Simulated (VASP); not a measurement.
# Si2Mo (I4/mmm) in VASP: further runs

Si2Mo is run at these levels: r2SCAN; tasks: single point.

Program: VASP 6.6.1. These are calculated values, not measurements. Logs are shortened: lines on timing, memory, paths and dates and some standing lists are left out, and cuts for length are marked.

## 1. The cell of the first run

Symmetry: I4/mmm, No. 139, tetragonal system. Conventional cell: a = 3.346 Å, b = 3.346 Å, c = 7.608 Å, α = 90.00°, β = 90.00°, γ = 90.00°. Si (site symmetry 4mm) has 9 Si at 2.50 to 3.35 Å and 5 Mo at 2.56 to 2.68 Å within 3.4 Å. Within 3.4 Å of Mo (site symmetry 4/mmm) lie 10 Si at 2.56 to 2.68 Å and 4 Mo at 3.35 Å.

## 2. Single point, r2SCAN (biaxial strain in the a-b plane: +4.5 %)

POSCAR reads:

```
Si2Mo
1.0
    3.3458281667      0.0000000000      0.0000000000
    0.0000000000      3.3458281667      0.0000000000
    0.0000000000      0.0000000000      7.6075638540
Si Mo
4 2
Direct
    0.0000000000      0.0000000000      0.3358510385
    0.5000000000      0.5000000000      0.1641489615
    0.5000000000      0.5000000000      0.8358510385
    0.0000000000      0.0000000000      0.6641489615
    0.0000000000      0.0000000000      0.0000000000
    0.5000000000      0.5000000000      0.5000000000
```

INCAR.step1 reads:

```
SYSTEM = Si2Mo
PREC = Accurate
ENCUT = 550
ISMEAR = 0
SIGMA = 0.1
LREAL = .FALSE.
LASPH = .TRUE.
NELM = 120
NBANDS = 31
GGA = PE
ALGO = Normal
EDIFF = 1E-5
LWAVE = .TRUE.
LCHARG = .FALSE.
GGA_COMPAT = .FALSE.
```

INCAR.step2 reads:

```
SYSTEM = Si2Mo
PREC = Accurate
ENCUT = 550
EDIFF = 1E-6
ISMEAR = 0
SIGMA = 0.1
LREAL = .FALSE.
LASPH = .TRUE.
NELM = 120
ALGO = Normal
ISIF = 2
LWAVE = .FALSE.
LCHARG = .TRUE.
METAGGA = R2SCAN
LMIXTAU = .TRUE.
LELF = .TRUE.
LVHAR = .TRUE.
NBANDS = 31
ISTART = 1
GGA_COMPAT = .FALSE.
```

KPOINTS reads:

```
regular mesh
0
G
  12 12 6
  0 0 0
```

Potentials or basis: VASP PAW PBE potentials, release 64 (Si, Mo_sv).

Command:

```bash
> cat potpaw_PBE.64/Si/POTCAR potpaw_PBE.64/Mo_sv/POTCAR > POTCAR
> cp INCAR.step1 INCAR
> mpirun -np 1 vasp_std > vasp.out
> cp INCAR.step2 INCAR
> mpirun -np 1 vasp_std > vasp.out
```

OUTCAR:

```text
SYSTEM = Si2Mo
   PREC = Accurate
   ENCUT = 550
   EDIFF = 1E-6
   ISMEAR = 0
   LREAL = .FALSE.
   LASPH = .TRUE.
   NELM = 120
   ISIF = 2
   METAGGA = R2SCAN
   ISTART = 1

 ion  position               nearest neighbor table
   1  0.000  0.000  0.336-   4 2.50   5 2.56   6 2.68   6 2.68   6 2.68   6 2.68   2 2.70   2 2.70
                             2 2.70   2 2.70
   2  0.500  0.500  0.164-   3 2.50   6 2.56   5 2.68   5 2.68   5 2.68   5 2.68   1 2.70   1 2.70
                             1 2.70   1 2.70
   3  0.500  0.500  0.836-   2 2.50   6 2.56   5 2.68   5 2.68   5 2.68   5 2.68   4 2.70   4 2.70
                             4 2.70   4 2.70
   4  0.000  0.000  0.664-   1 2.50   5 2.56   6 2.68   6 2.68   6 2.68   6 2.68   3 2.70   3 2.70
                             3 2.70   3 2.70
   5  0.000  0.000  0.000-   1 2.56   4 2.56   3 2.68   2 2.68   2 2.68   3 2.68   2 2.68   3 2.68
                             2 2.68   3 2.68
   6  0.500  0.500  0.500-   2 2.56   3 2.56   1 2.68   4 2.68   1 2.68   4 2.68   1 2.68   4 2.68
                             1 2.68   4 2.68

  LATTYP: Found a simple tetragonal cell.
 ALAT       =     3.3458281667
 C/A-ratio  =     2.2737461325

  Lattice vectors:

 A1 = (   3.3458281667,   0.0000000000,   0.0000000000)
 A2 = (   0.0000000000,   3.3458281667,   0.0000000000)
 A3 = (   0.0000000000,   0.0000000000,   7.6075638540)

Analysis of symmetry for initial positions (statically):
=====================================================================
 Subroutine PRICEL returns following result:

  LATTYP: Found a body centered tetragonal cell.
 ALAT       =     3.3458281667
 C/A-ratio  =     2.2737461325

  Lattice vectors:

 A1 = (   1.6729140834,  -1.6729140834,  -3.8037819270)
 A2 = (  -1.6729140834,   1.6729140833,  -3.8037819270)
 A3 = (   1.6729140834,   1.6729140834,   3.8037819270)

   2 primitive cells build up your supercell.

 Routine SETGRP: Setting up the symmetry group for a
 simple tetragonal supercell.

 Subroutine GETGRP returns: Found 16 space group operations
 (whereof 16 operations were pure point group operations)
 out of a pool of 16 trial point group operations.

The static configuration has the point symmetry D_4h.

Analysis of symmetry for dynamics (positions and initial velocities):
=====================================================================
 Subroutine PRICEL returns following result:

  LATTYP: Found a body centered tetragonal cell.
 ALAT       =     3.3458281667
 C/A-ratio  =     2.2737461325

  Lattice vectors:

 A1 = (   1.6729140834,  -1.6729140834,  -3.8037819270)
 A2 = (  -1.6729140834,   1.6729140833,  -3.8037819270)
 A3 = (   1.6729140834,   1.6729140834,   3.8037819270)

   2 primitive cells build up your supercell.

 Routine SETGRP: Setting up the symmetry group for a
 simple tetragonal supercell.

 Subroutine GETGRP returns: Found 16 space group operations
 (whereof 16 operations were pure point group operations)
 out of a pool of 16 trial point group operations.

The dynamic configuration has the point symmetry D_4h.

 Subroutine INISYM returns: Found 16 space group operations
 (whereof 16 operations are pure point group operations),
 and found     2 'primitive' translations

----------------------------------------------------------------------------------------

                                     Primitive cell

  volume of cell :      42.5817

  direct lattice vectors                    reciprocal lattice vectors
     1.672914083 -1.672914083 -3.803781927     0.298879665  0.000000000 -0.131448124
    -1.672914083  1.672914083 -3.803781927     0.000000000  0.298879665 -0.131448124
     1.672914083  1.672914083  3.803781927     0.298879665  0.298879665 -0.000000000

  length of vectors
     4.479513367  4.479513367  4.479513367     0.326508290  0.326508290  0.422679675

  position of ions in fractional coordinates (direct lattice)
     0.664148961  0.664148961  1.000000000
     0.335851039  0.335851039  1.000000000
     0.000000000  0.000000000  0.000000000

  ion indices of the primitive-cell ions
   primitive index   ion index
                 1           1
                 2           4
                 3           5

----------------------------------------------------------------------------------------

 KPOINTS: regular mesh

Automatic generation of k-mesh.
 Grid dimensions read from file:
 generate k-points for:   12   12    6

 Generating k-lattice:

  Cartesian coordinates                     Fractional coordinates (reciprocal lattice)
     0.024906639  0.000000000  0.000000000     0.083333333  0.000000000  0.000000000
     0.000000000  0.024906639  0.000000000     0.000000000  0.083333333  0.000000000
     0.000000000  0.000000000  0.021908021     0.000000000  0.000000000  0.166666667

  Length of vectors
     0.024906639  0.024906639  0.021908021

  Shift w.r.t. Gamma in fractional coordinates (k-lattice)
     0.000000000  0.000000000  0.000000000

 Subroutine IBZKPT returns following result:
 ===========================================

 Found    112 irreducible k-points:

 Following reciprocal coordinates:
            Coordinates               Weight
  0.000000  0.000000  0.000000      1.000000
  0.083333  0.000000  0.000000      4.000000
  0.166667  0.000000  0.000000      4.000000
  0.250000  0.000000  0.000000      4.000000
  0.333333  0.000000  0.000000      4.000000
  0.416667  0.000000  0.000000      4.000000
[... 16 lines left out ...]
  0.333333  0.333333  0.000000      4.000000
  0.416667  0.333333  0.000000      8.000000
 [... further k-points ...]
   k-points           NKPTS =    112   k-points in BZ     NKDIM =    112   number of bands    NBANDS=     31
   number of dos      NEDOS =    301   number of ions     NIONS =      6
   total plane-waves  NPLWV =  47040
   dimension x,y,z NGX =    28 NGY =   28 NGZ =   60
   dimension x,y,z NGXF=    56 NGYF=   56 NGZF=  120
   ions per type =               4   2
   NGX,Y,Z   is equivalent  to a cutoff of  13.91, 13.91, 13.11 a.u.
   NGXF,Y,Z  is equivalent  to a cutoff of  27.83, 27.83, 26.22 a.u.
 SYSTEM =  Si2Mo
   PREC   = accura    normal or accurate (medium, high low for compatibility)
   ISTART =      1    job   : 0-new  1-cont  2-samecut
   ICHARG =      0    charge: 1-file 2-atom 10-const
   ISPIN  =      1    spin polarized calculation?
   LNONCOLLINEAR =      F non collinear calculations
   LSORBIT =      F    spin-orbit coupling
   LASPH  =      T    aspherical Exc in radial PAW
   ENCUT  =  550.0 eV  40.42 Ry    6.36 a.u.   6.40  6.40 14.55*2*pi/ulx,y,z
   NELM   =    120;   NELMIN=  2; NELMDL=  0     # of ELM steps
   EDIFF  = 0.1E-05   stopping-criterion for ELM
   LREAL  =      F    real-space projection
   EDIFFG = 0.1E-04   stopping-criterion for IOM
   NSW    =      0    number of steps for IOM
   IBRION =     -1    ionic relax: 0-MD 1-quasi-New 2-CG
   NFREE  =      0    steps in history (QN), initial steepest desc. (CG)
   ISIF   =      2    stress and relaxation
   ISYM   =      2    0-nonsym 1-usesym 2-fastsym
   POTIM  = 0.5000    time-step for ionic-motion
   TEBEG  =    0.0;   TEEND  =   0.0 temperature during run
   PSTRESS=    0.0 pullay stress
   NELECT =      44.0000    total number of electrons
   NUPDOWN=      -1.0000    fix difference up-down
   EMIN   =  10.00;   EMAX   =-10.00  energy-range for DOS
   EFERMI =   0.00;   METHOD = LEGACY
   ISMEAR =     0;   SIGMA  =   0.10  broadening in eV -4-tet -1-fermi 0-gaus
   EFERMI_NEDOS =   21; number of points for ismear=-14 and -15
   IALGO  =     38    algorithm
   IMIX   =      4    mixing-type and parameters
     AMIX     =   0.40;   BMIX     =  1.00
     AMIX_MAG =   1.60;   BMIX_MAG =  1.00
  volume/ion in A,a.u.               =      14.19        95.79
  Fermi-wavevector in a.u.,A,eV,Ry     =   1.313635  2.482411 23.478721  1.725637
  Thomas-Fermi vector in A             =   2.443944
   LORBIT       =      0    0 simple, 1 ext, 2 COOP (PROOUT), +10 PAW based schemes
   METAGGA = R2SCAN    functional components
   LHFCALC =     F    Hartree Fock is set to
   AEXX    =    0.0000 exact exchange contribution
   IVDW    =     0    specifies the selected vdW correction
   LEPSILON=     F    determine dielectric tensor
   LRPA    =     F    only Hartree local field effects (RPA)
 non-spin polarized calculation
 Gauss-broadening in eV      SIGMA  =   0.10
  energy-cutoff  :      550.00
  volume of cell :       85.16
 maximum number of plane-waves:      2518
 NGX is ok and might be reduce to    28

 number of electron      44.0000000 magnetization

 Free energy of the ion-electron system (eV)
  ---------------------------------------------------
  ext. energy  EPLUGINS =         0.00000000
  ---------------------------------------------------
  free energy    TOTEN  =       -89.56143166 eV

  energy without entropy =      -89.55955995  energy(sigma->0) =      -89.56049581

 E-fermi :  11.1594     XC(G=0): -13.0633

 val. band max:       11.1475795896   @ k =   0.1667   0.0833   0.0000
 cond. band min:      11.1903724100   @ k =   0.1667   0.0000   0.0000
 fundamental gap:      0.0427928203
 Fermi energy:        11.1594353517

 k-point     1 :       0.0000    0.0000    0.0000
  band No.  band energies     occupation
      1     -51.3181      2.00000
      2     -51.3172      2.00000
      3     -24.7110      2.00000
      4     -24.7110      2.00000
      5     -24.7084      2.00000
      6     -24.7084      2.00000
[... 23 lines left out ...]
     30      16.7412      0.00000
     31      16.7451      0.00000

 k-point     2 :       0.0833    0.0000    0.0000
  band No.  band energies     occupation
      1     -51.3173      2.00000
      2     -51.3165      2.00000
      3     -24.7229      2.00000
      4     -24.7203      2.00000
      5     -24.7098      2.00000
      6     -24.7072      2.00000
[... 23 lines left out ...]
     30      16.7000      0.00000
     31      16.9745      0.00000

 k-point     3 :       0.1667    0.0000    0.0000
  band No.  band energies     occupation
      1     -51.3152      2.00000
      2     -51.3145      2.00000
      3     -24.7551      2.00000
      4     -24.7529      2.00000
      5     -24.7064      2.00000
      6     -24.7041      2.00000
[... 23 lines left out ...]
     30      16.4819      0.00000
     31      16.5653      0.00000

 k-point     4 :       0.2500    0.0000    0.0000
  band No.  band energies     occupation
      1     -51.3123      2.00000
      2     -51.3117      2.00000
      3     -24.7988      2.00000
      4     -24.7971      2.00000
      5     -24.7017      2.00000
      6     -24.6999      2.00000
[... 23 lines left out ...]
     30      16.7837      0.00000
     31      17.3977      0.00000

 k-point     5 :       0.3333    0.0000    0.0000
  band No.  band energies     occupation
      1     -51.3094      2.00000
      2     -51.3090      2.00000
      3     -24.8422      2.00000
      4     -24.8410      2.00000
      5     -24.6970      2.00000
      6     -24.6957      2.00000
[... 23 lines left out ...]
     30      16.4814      0.00000
     31      16.9386      0.00000
[... 542 lines left out ...]
     30      16.1058      0.00000
     31      16.4629      0.00000

 k-point    22 :       0.5000    0.2500    0.0000
  band No.  band energies     occupation
      1     -51.3009      2.00000
      2     -51.3009      2.00000
      3     -24.8710      2.00000
      4     -24.8710      2.00000
      5     -24.7749      2.00000
      6     -24.7749      2.00000
[... 23 lines left out ...]
     30      15.8535      0.00000
     31      17.3810      0.00000

 k-point    23 :       0.3333    0.3333    0.0000
  band No.  band energies     occupation
      1     -51.3010      2.00000
      2     -51.3008      2.00000
      3     -24.8263      2.00000
      4     -24.8230      2.00000
      5     -24.8226      2.00000
      6     -24.8181      2.00000
[... 23 lines left out ...]
     30      15.5091      0.00000
     31      16.8267      0.00000

 k-point    24 :       0.4167    0.3333    0.0000
  band No.  band energies     occupation
      1     -51.2989      2.00000
      2     -51.2988      2.00000
      3     -24.8530      2.00000
      4     -24.8530      2.00000
      5     -24.8179      2.00000
      6     -24.8173      2.00000
[... 23 lines left out ...]
     30      16.0388      0.00000
     31      16.5492      0.00000

 [... further k-points ...]

------------------------ aborting loop because EDIFF is reached ----------------------------------------

  FORCE on cell =-STRESS in cart. coord.  units (eV):
  Direction    XX          YY          ZZ          XY          YZ          ZX
  --------------------------------------------------------------------------------------
  -------------------------------------------------------------------------------------
  Total       -9.2601550     -9.2601550      4.2399270      0.0000000      0.0000000     -0.0000000
  in kB     -174.2111583   -174.2111583     79.7656839      0.0000000      0.0000000     -0.0000000
  external PRESSURE =     -89.5522109 kB  Pullay stress =       0.0000000 kB

 VOLUME and BASIS-vectors are now :
 -----------------------------------------------------------------------------
  energy-cutoff  :      550.00
  volume of cell :       85.16
      direct lattice vectors                 reciprocal lattice vectors
     3.345828167  0.000000000  0.000000000     0.298879665  0.000000000  0.000000000
     0.000000000  3.345828167  0.000000000     0.000000000  0.298879665  0.000000000
     0.000000000  0.000000000  7.607563854     0.000000000  0.000000000  0.131448124

 POSITION                                       TOTAL-FORCE (eV/Angst)
 -----------------------------------------------------------------------------------
      0.00000      0.00000      2.55501        -0.000000     -0.000000     -0.014681
      1.67291      1.67291      1.24877        -0.000000     -0.000000      0.014681
      1.67291      1.67291      6.35879         0.000000     -0.000000     -0.014681
      0.00000      0.00000      5.05256        -0.000000      0.000000      0.014681
      0.00000      0.00000      0.00000        -0.000000      0.000000     -0.000000
      1.67291      1.67291      3.80378        -0.000000     -0.000000     -0.000000
 -----------------------------------------------------------------------------------
    total drift:                                0.000000      0.000000      0.000000

  FREE ENERGIE OF THE ION-ELECTRON SYSTEM (eV)
  ---------------------------------------------------
  free  energy   TOTEN  =       -89.5614316637 eV

  energy  without entropy=      -89.5595599546  energy(sigma->0) =      -89.56049581
```

It took 16 min on 1 thread of Oxide Virtual Turin-like, shared host; peak memory 0.36 GiB.

Results:

- Free energy: -89.5614 eV
- Pressure: -9.0 GPa
- Largest force: 0.015 eV/Å
- Band gap on the k mesh: zero (bands 22 and 23 overlap by 0.62 eV)

Forces on the atoms (eV/Å):
```
Si   0.000  0.000 -0.015
Si   0.000  0.000  0.015
Si   0.000  0.000 -0.015
Si   0.000  0.000  0.015
Mo   0.000  0.000  0.000
Mo   0.000  0.000  0.000
```

Stress tensor (GPa, compression positive):
```
-17.42   0.00   0.00
  0.00 -17.42   0.00
  0.00   0.00   7.98
```

Caveat: the cell differs from its parent crystal (biaxial strain in the a-b plane: +4.5 %); the stress differs along the axes, from -17 to 8 GPa; the PAW data sets were made with another functional, which shifts forces and pressure a little.

(Part 1 of 2 ends here.)

The gap in the log of VASP goes by the Fermi energy; the results here count the filled bands.